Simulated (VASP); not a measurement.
# GaSb (I-4m2) in VASP: further runs

The runs below take GaSb through single point, with PBE.

Program: VASP 6.6.1. These are calculated values, not measurements. Logs are shortened: lines on timing, memory, paths and dates and some standing lists are left out, and cuts for length are marked.

## (1) The cell of the first run

The structure is tetragonal, space group I-4m2 (No. 119). The conventional cell has a = 5.790 Å, b = 5.790 Å, c = 3.162 Å, α = 90.00°, β = 90.00°, γ = 90.00°. Ga (site symmetry -4m2) has 8 Sb at 3.00 to 3.74 Å and 2 Ga at 3.16 Å within 4.0 Å. Within 4.0 Å of Sb (site symmetry -4m2) lie 8 Ga at 3.00 to 3.74 Å and 2 Sb at 3.16 Å.

## (2) Single point, PBE

INCAR

```
SYSTEM = GaSb
ALGO = Normal
EDIFF = 1E-7
ENCUT = 520
GGA = PE
ISIF = 2
ISMEAR = 0
LASPH = .True.
LCHARG = .False.
LREAL = .False.
LWAVE = .False.
NBANDS = 16
NELM = 100
PREC = Accurate
SIGMA = 0.15
```

KPOINTS

```
k-points
0
Gamma
  16 16 16
  0 0 0
```

POSCAR

```
GaSb
1.0
   -2.8948000000      2.8948000000      1.5810862174
    2.8948000000     -2.8948000000      1.5810862174
    2.8948000000      2.8948000000     -1.5810862174
Ga Sb
1 1
Direct
    0.2500000000      0.7500000000      0.5000000000
    0.0000000000      0.0000000000      0.0000000000
```

Potentials or basis: VASP PAW PBE potentials, release 64 (Ga_d, Sb).

The run is started by

```bash
$ cat potpaw_PBE.64/Ga_d/POTCAR potpaw_PBE.64/Sb/POTCAR > POTCAR
$ mpirun -np 1 vasp_std > vasp.out
```

OUTCAR:

```text
SYSTEM = GaSb
   EDIFF = 1E-7
   ENCUT = 520
   GGA = PE
   ISIF = 2
   ISMEAR = 0
   LASPH = .True.
   LREAL = .False.
   NELM = 100
   PREC = Accurate

 ion  position               nearest neighbor table
   1  0.250  0.750  0.500-   2 3.00   2 3.00   2 3.00   2 3.00
   2  0.000  0.000  0.000-   1 3.00   1 3.00   1 3.00   1 3.00

  LATTYP: Found a body centered tetragonal cell.
 ALAT       =     5.7896000000
 C/A-ratio  =     0.5461815039

  Lattice vectors:

 A1 = (  -2.8948000000,   2.8948000000,   1.5810862174)
 A2 = (   2.8948000000,  -2.8948000000,   1.5810862174)
 A3 = (   2.8948000000,   2.8948000000,  -1.5810862174)

Analysis of symmetry for initial positions (statically):
=====================================================================
 Subroutine PRICEL returns:
 Original cell was already a primitive cell.

 Routine SETGRP: Setting up the symmetry group for a
 body centered tetragonal supercell.

 Subroutine GETGRP returns: Found  8 space group operations
 (whereof  8 operations were pure point group operations)
 out of a pool of 16 trial point group operations.

The static configuration has the point symmetry D_2d.

Analysis of symmetry for dynamics (positions and initial velocities):
=====================================================================
 Subroutine PRICEL returns:
 Original cell was already a primitive cell.

 Routine SETGRP: Setting up the symmetry group for a
 body centered tetragonal supercell.

 Subroutine GETGRP returns: Found  8 space group operations
 (whereof  8 operations were pure point group operations)
 out of a pool of 16 trial point group operations.

The dynamic configuration has the point symmetry D_2d.

 Subroutine INISYM returns: Found  8 space group operations
 (whereof  8 operations are pure point group operations),
 and found     1 'primitive' translations

----------------------------------------------------------------------------------------

                                     Primitive cell

  volume of cell :      52.9972

  direct lattice vectors                    reciprocal lattice vectors
    -2.894800000  2.894800000  1.581086217     0.000000000  0.172723504  0.316238289
     2.894800000 -2.894800000  1.581086217     0.172723504  0.000000000  0.316238289
     2.894800000  2.894800000 -1.581086217     0.172723504  0.172723504  0.000000000

  length of vectors
     4.388572400  4.388572400  4.388572400     0.360333268  0.360333268  0.244267922

  position of ions in fractional coordinates (direct lattice)
     0.250000000  0.750000000  0.500000000
     0.000000000  0.000000000  0.000000000

  ion indices of the primitive-cell ions
   primitive index   ion index
                 1           1
                 2           2

----------------------------------------------------------------------------------------

 KPOINTS: k-points

Automatic generation of k-mesh.
 Grid dimensions read from file:
 generate k-points for:   16   16   16

 Generating k-lattice:

  Cartesian coordinates                     Fractional coordinates (reciprocal lattice)
     0.000000000  0.010795219  0.019764893     0.062500000  0.000000000 -0.000000000
     0.010795219  0.000000000  0.019764893     0.000000000  0.062500000 -0.000000000
     0.010795219  0.010795219  0.000000000     0.000000000  0.000000000  0.062500000

  Length of vectors
     0.022520829  0.022520829  0.015266745

  Shift w.r.t. Gamma in fractional coordinates (k-lattice)
     0.000000000  0.000000000  0.000000000

 Subroutine IBZKPT returns following result:
 ===========================================

 Found    349 irreducible k-points:

 Following reciprocal coordinates:
            Coordinates               Weight
  0.000000  0.000000  0.000000      1.000000
  0.062500  0.000000  0.000000      8.000000
  0.125000  0.000000  0.000000      8.000000
  0.187500  0.000000 -0.000000      8.000000
  0.250000  0.000000  0.000000      8.000000
  0.312500  0.000000 -0.000000      8.000000
[... 16 lines left out ...]
 -0.125000  0.062500  0.000000     16.000000
 -0.062500  0.062500  0.000000      4.000000
 [... further k-points ...]
   k-points           NKPTS =    349   k-points in BZ     NKDIM =    349   number of bands    NBANDS=     16
   number of dos      NEDOS =    301   number of ions     NIONS =      2
   total plane-waves  NPLWV =  46656
   dimension x,y,z NGX =    36 NGY =   36 NGZ =   36
   dimension x,y,z NGXF=    72 NGYF=   72 NGZF=   72
   ions per type =               1   1
   NGX,Y,Z   is equivalent  to a cutoff of  13.64, 13.64, 13.64 a.u.
   NGXF,Y,Z  is equivalent  to a cutoff of  27.27, 27.27, 27.27 a.u.
 SYSTEM =  GaSb
   PREC   = accura    normal or accurate (medium, high low for compatibility)
   ISTART =      0    job   : 0-new  1-cont  2-samecut
   ICHARG =      2    charge: 1-file 2-atom 10-const
   ISPIN  =      1    spin polarized calculation?
   LNONCOLLINEAR =      F non collinear calculations
   LSORBIT =      F    spin-orbit coupling
   LASPH  =      T    aspherical Exc in radial PAW
   ENCUT  =  520.0 eV  38.22 Ry    6.18 a.u.   8.16  8.16  8.16*2*pi/ulx,y,z
   NELM   =    100;   NELMIN=  2; NELMDL= -5     # of ELM steps
   EDIFF  = 0.1E-06   stopping-criterion for ELM
   LREAL  =      F    real-space projection
   EDIFFG = 0.1E-05   stopping-criterion for IOM
   NSW    =      0    number of steps for IOM
   IBRION =     -1    ionic relax: 0-MD 1-quasi-New 2-CG
   NFREE  =      0    steps in history (QN), initial steepest desc. (CG)
   ISIF   =      2    stress and relaxation
   ISYM   =      2    0-nonsym 1-usesym 2-fastsym
   POTIM  = 0.5000    time-step for ionic-motion
   TEBEG  =    0.0;   TEEND  =   0.0 temperature during run
   PSTRESS=    0.0 pullay stress
   NELECT =      18.0000    total number of electrons
   NUPDOWN=      -1.0000    fix difference up-down
   EMIN   =  10.00;   EMAX   =-10.00  energy-range for DOS
   EFERMI =   0.00;   METHOD = LEGACY
   ISMEAR =     0;   SIGMA  =   0.15  broadening in eV -4-tet -1-fermi 0-gaus
   EFERMI_NEDOS =   21; number of points for ismear=-14 and -15
   IALGO  =     38    algorithm
   IMIX   =      4    mixing-type and parameters
     AMIX     =   0.40;   BMIX     =  1.00
     AMIX_MAG =   1.60;   BMIX_MAG =  1.00
  volume/ion in A,a.u.               =      26.50       178.82
  Fermi-wavevector in a.u.,A,eV,Ry     =   1.142216  2.158475 17.750931  1.304657
  Thomas-Fermi vector in A             =   2.278914
   LORBIT       =      0    0 simple, 1 ext, 2 COOP (PROOUT), +10 PAW based schemes
   GGA     = PE    functional components
   LHFCALC =     F    Hartree Fock is set to
   AEXX    =    0.0000 exact exchange contribution
   IVDW    =     0    specifies the selected vdW correction
   LEPSILON=     F    determine dielectric tensor
   LRPA    =     F    only Hartree local field effects (RPA)
 non-spin polarized calculation
 Gauss-broadening in eV      SIGMA  =   0.15
  energy-cutoff  :      520.00
  volume of cell :       53.00
 maximum number of plane-waves:      1446
 NGX is ok and might be reduce to    36

 number of electron      18.0000003 magnetization

 Free energy of the ion-electron system (eV)
  ---------------------------------------------------
  ext. energy  EPLUGINS =         0.00000000
  ---------------------------------------------------
  free energy    TOTEN  =        -6.92494418 eV

  energy without entropy =       -6.91419432  energy(sigma->0) =       -6.91956925

 E-fermi :   5.5509     XC(G=0):  -9.8132

 val. band max:        5.5398477823   @ k =  -0.2500  -0.3125   0.0625
 cond. band min:       5.5615705275   @ k =   0.1250   0.1250   0.1250
 fundamental gap:      0.0217227452
 Fermi energy:         5.5509421884

 k-point     1 :       0.0000    0.0000    0.0000
  band No.  band energies     occupation
      1      -9.3220      2.00000
      2      -9.2292      2.00000
      3      -9.2235      2.00000
      4      -9.2070      2.00000
      5      -9.2070      2.00000
      6      -5.7660      2.00000
[... 8 lines left out ...]
     15      15.3273      0.00000
     16      15.3466      0.00000

 k-point     2 :       0.0625    0.0000    0.0000
  band No.  band energies     occupation
      1      -9.3168      2.00000
      2      -9.2294      2.00000
      3      -9.2229      2.00000
      4      -9.2091      2.00000
      5      -9.2091      2.00000
      6      -5.6941      2.00000
[... 8 lines left out ...]
     15      15.2962      0.00000
     16      15.7560      0.00000

 k-point     3 :       0.1250    0.0000    0.0000
  band No.  band energies     occupation
      1      -9.3020      2.00000
      2      -9.2299      2.00000
      3      -9.2213      2.00000
      4      -9.2152      2.00000
      5      -9.2149      2.00000
      6      -5.4792      2.00000
[... 8 lines left out ...]
     15      14.6050      0.00000
     16      14.9358      0.00000

 k-point     4 :       0.1875    0.0000   -0.0000
  band No.  band energies     occupation
      1      -9.2799      2.00000
      2      -9.2310      2.00000
      3      -9.2251      2.00000
      4      -9.2238      2.00000
      5      -9.2175      2.00000
      6      -5.1238      2.00000
[... 8 lines left out ...]
     15      13.7402      0.00000
     16      14.4154      0.00000
[... 324 lines left out ...]
 k-point    22 :      -0.1875    0.0625    0.0000
  band No.  band energies     occupation
      1      -9.3015      2.00000
      2      -9.2312      2.00000
      3      -9.2207      2.00000
      4      -9.2151      2.00000
      5      -9.2143      2.00000
      6      -5.3942      2.00000
[... 8 lines left out ...]
     15      14.7363      0.00000
     16      14.9761      0.00000

 k-point    23 :      -0.1250    0.0625    0.0000
  band No.  band energies     occupation
      1      -9.3164      2.00000
      2      -9.2303      2.00000
      3      -9.2223      2.00000
      4      -9.2092      2.00000
      5      -9.2088      2.00000
      6      -5.6369      2.00000
[... 8 lines left out ...]
     15      15.4057      0.00000
     16      15.6778      0.00000

 k-point    24 :      -0.0625    0.0625    0.0000
  band No.  band energies     occupation
      1      -9.3218      2.00000
      2      -9.2297      2.00000
      3      -9.2232      2.00000
      4      -9.2071      2.00000
      5      -9.2068      2.00000
      6      -5.7373      2.00000
[... 8 lines left out ...]
     15      15.2780      0.00000
     16      15.5270      0.00000

 [... further k-points ...]

------------------------ aborting loop because EDIFF is reached ----------------------------------------

  FORCE on cell =-STRESS in cart. coord.  units (eV):
  Direction    XX          YY          ZZ          XY          YZ          ZX
  --------------------------------------------------------------------------------------
  -------------------------------------------------------------------------------------
  Total       -1.4337907     -1.4337907     -0.8668870      0.0000000      0.0000000      0.0000000
  in kB      -43.3454645    -43.3454645    -26.2071871      0.0000000      0.0000000      0.0000000
  external PRESSURE =     -37.6327054 kB  Pullay stress =       0.0000000 kB

 VOLUME and BASIS-vectors are now :
 -----------------------------------------------------------------------------
  energy-cutoff  :      520.00
  volume of cell :       53.00
      direct lattice vectors                 reciprocal lattice vectors
    -2.894800000  2.894800000  1.581086217     0.000000000  0.172723504  0.316238289
     2.894800000 -2.894800000  1.581086217     0.172723504  0.000000000  0.316238289
     2.894800000  2.894800000 -1.581086217     0.172723504  0.172723504  0.000000000

 POSITION                                       TOTAL-FORCE (eV/Angst)
 -----------------------------------------------------------------------------------
      2.89480      0.00000      0.79054        -0.000000      0.000000     -0.000000
      0.00000      0.00000      0.00000         0.000000     -0.000000      0.000000
 -----------------------------------------------------------------------------------
    total drift:                                0.000000     -0.000000      0.000000

  FREE ENERGIE OF THE ION-ELECTRON SYSTEM (eV)
  ---------------------------------------------------
  free  energy   TOTEN  =        -6.9249441782 eV

  energy  without entropy=       -6.9141943236  energy(sigma->0) =       -6.91956925
```

It took 2.3 min on 1 thread of Intel Xeon 6975P-C (Granite Rapids), shared host; peak memory 0.44 GiB.

What came out:

| Property | Result |
| --- | --- |
| Free energy | -6.9249 eV |
| Pressure | -3.8 GPa |
| Band gap on the k mesh | zero (bands 9 and 10 overlap by 3.97 eV) |

Caveat: the cell stands under tension; spin-orbit coupling is left out, which moves the levels of the heavy elements.

## (3) Single point, PBE

This run uses another cell than the first one, of 26.59 Å³/atom.

INCAR

```
SYSTEM = GaSb
ALGO = Normal
EDIFF = 1E-6
ENCUT = 520
GGA = PE
ISIF = 2
ISMEAR = 0
LASPH = .TRUE.
LCHARG = .FALSE.
LREAL = .FALSE.
LWAVE = .FALSE.
NBANDS = 16
NELM = 100
PREC = Accurate
SIGMA = 0.15
```

KPOINTS

```
k-points
0
G
  16 16 16
  0 0 0
```

POSCAR

```
GaSb
1.0
   -2.9593500000      2.9593500000      1.5178500000
    2.9593500000     -2.9593500000      1.5178500000
    2.9593500000      2.9593500000     -1.5178500000
Ga Sb
1 1
Direct
    0.2500000000      0.7500000000      0.5000000000
    0.0000000000      0.0000000000      0.0000000000
```

Potentials or basis: VASP PAW PBE potentials, release 64 (Ga_d, Sb).

The run is started by

```bash
$ cat potpaw_PBE.64/Ga_d/POTCAR potpaw_PBE.64/Sb/POTCAR > POTCAR
$ mpirun -np 1 vasp_std > vasp.out
```

Run time: 2.3 min. Hardware: 1 thread of Intel Xeon 6975P-C (Granite Rapids), shared host; peak memory 0.44 GiB.

The run converged. Its results:

- Free energy: -6.8762 eV
- Pressure: -3.6 GPa
- Band gap on the k mesh: zero (bands 9 and 10 overlap by 3.40 eV)

Stress tensor (GPa, compression positive):
```
-5.25  0.00  0.00
 0.00 -5.25  0.00
 0.00  0.00 -0.41
```

Levels at points of the mesh, in eV from the Fermi level:
```tsv
k point	band 7	band 8	band 9	band 10	band 11	band 12
(0.00, 0.00, 0.00)	-4.21	-2.03	-2.03	3.25	5.79	5.79
(0.50, 0.00, 0.00)	-4.91	-2.59	-1.13	-0.77	2.74	2.83
(0.50, 0.50, 0.00)	-7.55	-0.55	0.92	1.45	1.45	5.75
(0.50, 0.50, 0.50)	-6.05	-4.47	-4.47	5.15	6.83	8.11
```

Caveat: the cell stands under tension; spin-orbit coupling is left out, which moves the levels of the heavy elements.

## (4) Single point, PBE

This run uses another cell than the first one, of 26.67 Å³/atom.

INCAR

```
ALGO = Normal ; EDIFF = 1E-6
ENCUT = 520 ; GGA = PE
ISIF = 2 ; ISMEAR = 0
LASPH = T ; LCHARG = T
LELF = T ; LREAL = F
LVHAR = T ; LWAVE = F
NBANDS = 16 ; NELM = 100
PREC = Accurate ; SIGMA = 0.15
```

KPOINTS

```
k-points
0
Gamma
  16 16 16
```

POSCAR

```
GaSb
1.0
   -2.9040000000      2.9040000000      1.5810862174
    2.9040000000     -2.9040000000      1.5810862174
    2.9040000000      2.9040000000     -1.5810862174
Ga Sb
1 1
Direct
    0.2500000000      0.7500000000      0.5000000000
    0.0000000000      0.0000000000      0.0000000000
```

The run is started by

```bash
$ cat potpaw_PBE.64/Ga_d/POTCAR potpaw_PBE.64/Sb/POTCAR > POTCAR
$ mpirun -np 1 vasp_std > vasp.out
```

Wall time 2.4 min (1 thread of Intel Xeon 6975P-C (Granite Rapids), shared host); peak memory 0.44 GiB.

Results (log left out):

```yaml
Free_energy: -6.9156 eV
Pressure: -4.0 GPa
Band_gap_on_the_k_mesh: zero (bands 9 and 10 overlap by 3.95 eV)
```

Stress tensor (GPa, compression positive):
```
-4.63  0.00  0.00
 0.00 -4.63  0.00
 0.00  0.00 -2.80
```

Levels at points of the mesh, in eV from the Fermi level:
```tsv
k point	band 7	band 8	band 9	band 10	band 11	band 12
(0.00, 0.00, 0.00)	-3.73	-1.82	-1.82	3.42	5.19	6.22
(0.50, 0.00, 0.00)	-5.03	-2.52	-1.07	-1.05	2.63	2.89
(0.50, 0.50, 0.00)	-7.49	-0.26	1.38	1.66	1.82	4.82
(0.50, 0.50, 0.50)	-5.85	-4.42	-4.42	4.07	5.72	8.75
```

Caveat: the cell stands under tension; spin-orbit coupling is left out, which moves the levels of the heavy elements.

## (5) Summary

| cell | gap on the mesh (eV) | pressure (GPa) |
| --- | --- | --- |
| a = 4.389 Å, angles 97.5, 97.5, 137.8°, 2 atoms | none | -3.8 |
| a = 4.452 Å, angles 96.7, 96.7, 140.1°, 2 atoms | none | -3.6 |
| a = 4.401 Å, angles 97.4, 97.4, 137.9°, 2 atoms | none | -4.0 |

Alike in all rows: task single point; level PBE; potentials or basis VASP PAW PBE potentials, release 64 (Ga_d, Sb); no spin polarisation; k mesh 16 × 16 × 16; cutoff (eV) 520; smearing gaussian 0.15 eV.

Caveats: the cell stands under tension; spin-orbit coupling is left out, which moves the levels of the heavy elements.

Absolute energies hang on the potentials; compare differences alone.

The gap in the log of VASP goes by the Fermi energy; the results here count the filled bands.